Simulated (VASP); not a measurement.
# P in VASP: single point with PBE+D3(BJ)

Aim: the single point of P with PBE+D3(BJ).

Program: VASP 6.6.1. These are calculated values, not measurements. Logs are shortened: lines on timing, memory, paths and dates and some standing lists are left out, and cuts for length are marked.

## 1. The cell of the first run

The cell holds a slab with vacuum, 16 atoms: a = 3.314 Å, b = 4.229 Å, c = 59.514 Å, α = 90.00°, β = 90.00°, γ = 90.00°.

## 2. Single point, PBE+D3(BJ)

File INCAR:

```
ALGO = Normal
DIPOL = 0.5 0.5 0.468
EDIFF = 1E-6
ENCUT = 400
GGA = PE
GGA_COMPAT = F
IDIPOL = 3
ISIF = 2
ISMEAR = 0
IVDW = 12
LASPH = T
LCHARG = F
LDIPOL = T
LREAL = F
LWAVE = F
NBANDS = 54
NELM = 120
NELMDL = -8
PREC = Accurate
SIGMA = 0.05
```

File KPOINTS:

```
k-points
0
Gamma
  10 8 1
```

File POSCAR:

```
P
1.0
    3.3136234778      0.0000000000      0.0000000000
    0.0000000000      4.2288018730      0.0000000000
    0.0000000000      0.0000000000     59.5135363135
P
16
Direct
    0.0000000000      0.5751564479      0.3213803635
    0.5000000000      0.9248435521      0.3213803635
    0.5000000000      0.0741737810      0.3576496703
    0.0000000000      0.4258262190      0.3576496703
    0.5000000000      0.5744516023      0.4069992773
    0.0000000000      0.9255483977      0.4069992773
    0.0000000000      0.0743092214      0.4433794556
    0.5000000000      0.4256907786      0.4433794556
    0.0000000000      0.5743092214      0.4927695244
    0.5000000000      0.9256907786      0.4927695244
    0.5000000000      0.0744516023      0.5291497028
    0.0000000000      0.4255483977      0.5291497028
    0.5000000000      0.5741737810      0.5784993097
    0.0000000000      0.9258262190      0.5784993097
    0.0000000000      0.0751564479      0.6147686166
    0.5000000000      0.4248435521      0.6147686166
```

Potentials or basis: VASP PAW PBE potentials, release 64 (P).

Command:

```console
$ cat potpaw_PBE.64/P/POTCAR > POTCAR
$ mpirun -np 1 vasp_std > vasp.out
```

OUTCAR:

```text
EDIFF = 1E-6
   ENCUT = 400
   GGA = PE
   ISIF = 2
   ISMEAR = 0
   IVDW = 12
   LASPH = T
   LREAL = F
   NELM = 120
   NELMDL = -8
   PREC = Accurate
 IVDW          = 12

 ion  position               nearest neighbor table
   1  0.000  0.575  0.321-   2 2.22   2 2.22   4 2.25
   2  0.500  0.925  0.321-   1 2.22   1 2.22   3 2.25
   3  0.500  0.074  0.358-   4 2.23   4 2.23   2 2.25
   4  0.000  0.426  0.358-   3 2.23   3 2.23   1 2.25
   5  0.500  0.574  0.407-   6 2.22   6 2.22   8 2.25
   6  0.000  0.926  0.407-   5 2.22   5 2.22   7 2.25
[... 8 lines left out ...]
  15  0.000  0.075  0.615-  16 2.22  16 2.22  14 2.25
  16  0.500  0.425  0.615-  15 2.22  15 2.22  13 2.25

  LATTYP: Found a simple orthorhombic cell.
 ALAT       =     3.3136234778
 B/A-ratio  =     1.2761865979
 C/A-ratio  =    17.9602591279

  Lattice vectors:

 A1 = (   3.3136234778,   0.0000000000,   0.0000000000)
 A2 = (   0.0000000000,   4.2288018730,   0.0000000000)
 A3 = (   0.0000000000,   0.0000000000,  59.5135363135)

Analysis of symmetry for initial positions (statically):
=====================================================================
 Subroutine PRICEL returns:
 Original cell was already a primitive cell.

 Routine SETGRP: Setting up the symmetry group for a
 simple orthorhombic supercell.

 Subroutine GETGRP returns: Found  8 space group operations
 (whereof  2 operations were pure point group operations)
 out of a pool of  8 trial point group operations.

The static configuration has the point symmetry C_1h.
 The point group associated with its full space group is D_2h.

Analysis of symmetry for dynamics (positions and initial velocities):
=====================================================================
 Subroutine PRICEL returns:
 Original cell was already a primitive cell.

 Routine SETGRP: Setting up the symmetry group for a
 simple orthorhombic supercell.

 Subroutine GETGRP returns: Found  8 space group operations
 (whereof  2 operations were pure point group operations)
 out of a pool of  8 trial point group operations.

The dynamic configuration has the point symmetry C_1h.
 The point group associated with its full space group is D_2h.

 Subroutine INISYM returns: Found  8 space group operations
 (whereof  2 operations are pure point group operations),
 and found     1 'primitive' translations

----------------------------------------------------------------------------------------

                                     Primitive cell

  volume of cell :     833.9428

  direct lattice vectors                    reciprocal lattice vectors
     3.313623478  0.000000000  0.000000000     0.301784438  0.000000000  0.000000000
     0.000000000  4.228801873  0.000000000     0.000000000  0.236473599  0.000000000
     0.000000000  0.000000000 59.513536313     0.000000000  0.000000000  0.016802900

  length of vectors
     3.313623478  4.228801873 59.513536313     0.301784438  0.236473599  0.016802900

  position of ions in fractional coordinates (direct lattice)
     0.000000000  0.575156448  0.321380363
     0.500000000  0.924843552  0.321380363
     0.500000000  0.074173781  0.357649670
     0.000000000  0.425826219  0.357649670
     0.500000000  0.574451602  0.406999277
     0.000000000  0.925548398  0.406999277
[... 8 lines left out ...]
     0.000000000  0.075156448  0.614768617
     0.500000000  0.424843552  0.614768617

  ion indices of the primitive-cell ions
   primitive index   ion index
                 1           1
                 2           2
                 3           3
                 4           4
                 5           5
                 6           6
[... 8 lines left out ...]
                15          15
                16          16

----------------------------------------------------------------------------------------

 KPOINTS: k-points

Automatic generation of k-mesh.
 Grid dimensions read from file:
 generate k-points for:   10    8    1

 Generating k-lattice:

  Cartesian coordinates                     Fractional coordinates (reciprocal lattice)
     0.030178444  0.000000000  0.000000000     0.100000000  0.000000000  0.000000000
     0.000000000  0.029559200  0.000000000     0.000000000  0.125000000  0.000000000
     0.000000000  0.000000000  0.016802900     0.000000000  0.000000000  1.000000000

  Length of vectors
     0.030178444  0.029559200  0.016802900

  Shift w.r.t. Gamma in fractional coordinates (k-lattice)
     0.000000000  0.000000000  0.000000000

 Subroutine IBZKPT returns following result:
 ===========================================

 Found     30 irreducible k-points:

 Following reciprocal coordinates:
            Coordinates               Weight
  0.000000  0.000000  0.000000      1.000000
  0.100000  0.000000  0.000000      2.000000
  0.200000  0.000000  0.000000      2.000000
  0.300000  0.000000  0.000000      2.000000
  0.400000  0.000000  0.000000      2.000000
  0.500000  0.000000  0.000000      1.000000
[... 16 lines left out ...]
  0.400000  0.375000  0.000000      4.000000
  0.500000  0.375000  0.000000      2.000000
 [... further k-points ...]
   k-points           NKPTS =     30   k-points in BZ     NKDIM =     30   number of bands    NBANDS=     54
   number of dos      NEDOS =    301   number of ions     NIONS =     16
   total plane-waves  NPLWV = 263424
   dimension x,y,z NGX =    24 NGY =   28 NGZ =  392
   dimension x,y,z NGXF=    48 NGYF=   56 NGZF=  784
   ions per type =              16
   NGX,Y,Z   is equivalent  to a cutoff of  12.04, 11.01, 10.95 a.u.
   NGXF,Y,Z  is equivalent  to a cutoff of  24.08, 22.02, 21.90 a.u.
 SYSTEM =  unknown system
   PREC   = accura    normal or accurate (medium, high low for compatibility)
   ISTART =      0    job   : 0-new  1-cont  2-samecut
   ICHARG =      2    charge: 1-file 2-atom 10-const
   ISPIN  =      1    spin polarized calculation?
   LNONCOLLINEAR =      F non collinear calculations
   LSORBIT =      F    spin-orbit coupling
   LASPH  =      T    aspherical Exc in radial PAW
   ENCUT  =  400.0 eV  29.40 Ry    5.42 a.u.   5.40  6.90 97.05*2*pi/ulx,y,z
   NELM   =    120;   NELMIN=  2; NELMDL= -8     # of ELM steps
   EDIFF  = 0.1E-05   stopping-criterion for ELM
   LREAL  =      F    real-space projection
   EDIFFG = 0.1E-04   stopping-criterion for IOM
   NSW    =      0    number of steps for IOM
   IBRION =     -1    ionic relax: 0-MD 1-quasi-New 2-CG
   NFREE  =      0    steps in history (QN), initial steepest desc. (CG)
   ISIF   =      2    stress and relaxation
   ISYM   =      2    0-nonsym 1-usesym 2-fastsym
   POTIM  = 0.5000    time-step for ionic-motion
   TEBEG  =    0.0;   TEEND  =   0.0 temperature during run
   PSTRESS=    0.0 pullay stress
   NELECT =      80.0000    total number of electrons
   NUPDOWN=      -1.0000    fix difference up-down
   EMIN   =  10.00;   EMAX   =-10.00  energy-range for DOS
   EFERMI =   0.00;   METHOD = LEGACY
   ISMEAR =     0;   SIGMA  =   0.05  broadening in eV -4-tet -1-fermi 0-gaus
   EFERMI_NEDOS =   21; number of points for ismear=-14 and -15
   IALGO  =     38    algorithm
   IMIX   =      4    mixing-type and parameters
     AMIX     =   0.40;   BMIX     =  1.00
     AMIX_MAG =   1.60;   BMIX_MAG =  1.00
  volume/ion in A,a.u.               =      52.12       351.73
  Fermi-wavevector in a.u.,A,eV,Ry     =   0.749421  1.416201  7.641473  0.561632
  Thomas-Fermi vector in A             =   1.845937
   LORBIT       =      0    0 simple, 1 ext, 2 COOP (PROOUT), +10 PAW based schemes
   GGA     = PE    functional components
   LHFCALC =     F    Hartree Fock is set to
   AEXX    =    0.0000 exact exchange contribution
   IVDW    =    12    specifies the selected vdW correction
   LEPSILON=     F    determine dielectric tensor
   LRPA    =     F    only Hartree local field effects (RPA)
 non-spin polarized calculation
 Gauss-broadening in eV      SIGMA  =   0.05
  energy-cutoff  :      400.00
  volume of cell :      833.94
 maximum number of plane-waves:     15258
 NGX is ok and might be reduce to    24

 dipolmoment           0.000000      0.000000      0.000001 electrons x Angstroem

 number of electron      80.0000019 magnetization

 dipolmoment           0.000000      0.000000     -0.000002 electrons x Angstroem

 Free energy of the ion-electron system (eV)
  ---------------------------------------------------
  ext. energy  EPLUGINS =         0.00000000
  ---------------------------------------------------
  free energy    TOTEN  =       -85.58912643 eV

  energy without entropy =      -85.58870193  energy(sigma->0) =      -85.58891418

 E-fermi :  -0.3944     XC(G=0):  -3.7158

 val. band max:       -0.4502390909   @ k =   0.1000   0.0000   0.0000
 cond. band min:      -0.3349060364   @ k =   0.1000   0.0000   0.0000
 fundamental gap:      0.1153330545
 Fermi energy:        -0.3943897156

 k-point     1 :       0.0000    0.0000    0.0000
  band No.  band energies     occupation
      1     -16.3938      2.00000
      2     -16.2756      2.00000
      3     -16.1432      2.00000
      4     -16.0889      2.00000
      5     -13.9074      2.00000
      6     -13.6379      2.00000
[... 44 lines left out ...]
     51       1.9446      0.00000
     52       1.9834      0.00000

 k-point     2 :       0.1000    0.0000    0.0000
  band No.  band energies     occupation
      1     -16.2738      2.00000
      2     -16.1559      2.00000
      3     -16.0240      2.00000
      4     -15.9700      2.00000
      5     -13.7834      2.00000
      6     -13.5144      2.00000
[... 44 lines left out ...]
     51       2.2274      0.00000
     52       2.2832      0.00000

 k-point     3 :       0.2000    0.0000    0.0000
  band No.  band energies     occupation
      1     -15.9155      2.00000
      2     -15.7988      2.00000
      3     -15.6683      2.00000
      4     -15.6156      2.00000
      5     -13.4123      2.00000
      6     -13.1449      2.00000
[... 44 lines left out ...]
     51       2.8734      0.00000
     52       2.9359      0.00000
[... 1046 lines left out ...]
 k-point    23 :       0.4000    0.3750    0.0000
  band No.  band energies     occupation
      1     -13.7763      2.00000
      2     -13.6881      2.00000
      3     -13.5853      2.00000
      4     -13.5603      2.00000
      5     -12.8266      2.00000
      6     -12.8191      2.00000
[... 44 lines left out ...]
     51       2.4887      0.00000
     52       2.6685      0.00000

 k-point    24 :       0.5000    0.3750    0.0000
  band No.  band energies     occupation
      1     -13.0123      2.00000
      2     -13.0123      2.00000
      3     -12.9488      2.00000
      4     -12.9488      2.00000
      5     -12.8611      2.00000
      6     -12.8611      2.00000
[... 44 lines left out ...]
     51       2.9649      0.00000
     52       2.9649      0.00000

 [... further k-points ...]

 [bands above 52 left out]

------------------------ aborting loop because EDIFF is reached ----------------------------------------

 vacuum level on the upper side and lower side of the slab       (xc-potential included)        -0.061        -0.061

 Edisp (eV)   -5.71023

 E8    (eV) :    -2.2003

  FORCE on cell =-STRESS in cart. coord.  units (eV):
  Direction    XX          YY          ZZ          XY          YZ          ZX
  --------------------------------------------------------------------------------------
  -------------------------------------------------------------------------------------
  Total      -0.61565    -0.55716    -0.65875     0.00000    -0.00000     0.00000
  in kB      -1.18279    -1.07042    -1.26560     0.00000    -0.00000     0.00000
  external pressure =       -1.17 kB  Pullay stress =        0.00 kB

 VOLUME and BASIS-vectors are now :
 -----------------------------------------------------------------------------
  energy-cutoff  :      400.00
  volume of cell :      833.94
      direct lattice vectors                 reciprocal lattice vectors
     3.313623478  0.000000000  0.000000000     0.301784438  0.000000000  0.000000000
     0.000000000  4.228801873  0.000000000     0.000000000  0.236473599  0.000000000
     0.000000000  0.000000000 59.513536313     0.000000000  0.000000000  0.016802900

 POSITION                                       TOTAL-FORCE (eV/Angst)
 -----------------------------------------------------------------------------------
      0.00000      2.43222     19.12648        -0.000000      0.039860      0.040216
      1.65681      3.91098     19.12648        -0.000000     -0.039860      0.040216
      1.65681      0.31367     21.28500         0.000000      0.040303     -0.043629
      0.00000      1.80073     21.28500        -0.000000     -0.040303     -0.043629
      1.65681      2.42924     24.22197         0.000000      0.042401      0.041615
      0.00000      3.91396     24.22197        -0.000000     -0.042401      0.041615
[... 8 lines left out ...]
      0.00000      0.31782     36.58705        -0.000000      0.039860     -0.040216
      1.65681      1.79658     36.58705        -0.000000     -0.039860     -0.040216
 -----------------------------------------------------------------------------------
    total drift:                               -0.000000      0.000000     -0.000053

  FREE ENERGIE OF THE ION-ELECTRON SYSTEM (eV)
  ---------------------------------------------------
  free  energy   TOTEN  =       -91.2993601281 eV

  energy  without entropy=      -91.2989356302  energy(sigma->0) =      -91.29914788

 vacuum level on the upper side and lower side of the slab         3.957         3.957
```

Run time: 62 min. Hardware: 1 thread of Intel Xeon 8259CL, shared host; peak memory 0.93 GiB.

Results:

* Free energy: -91.2994 eV
* Largest force: 0.060 eV/Å
* Band gap on the k mesh: 0.12 eV
* Dispersion energy per atom: -0.357 eV

Forces in eV/Å, atoms in the order of the input:
```
P    0.000  0.040  0.040
P    0.000 -0.040  0.040
P    0.000  0.040 -0.044
P    0.000 -0.040 -0.044
P    0.000  0.042  0.042
P    0.000 -0.042  0.042
P    0.000  0.043 -0.042
P    0.000 -0.043 -0.042
P    0.000  0.043  0.042
P    0.000 -0.043  0.042
P    0.000  0.042 -0.042
P    0.000 -0.042 -0.042
P    0.000  0.040  0.044
P    0.000 -0.040  0.044
P    0.000  0.040 -0.040
P    0.000 -0.040 -0.040
```
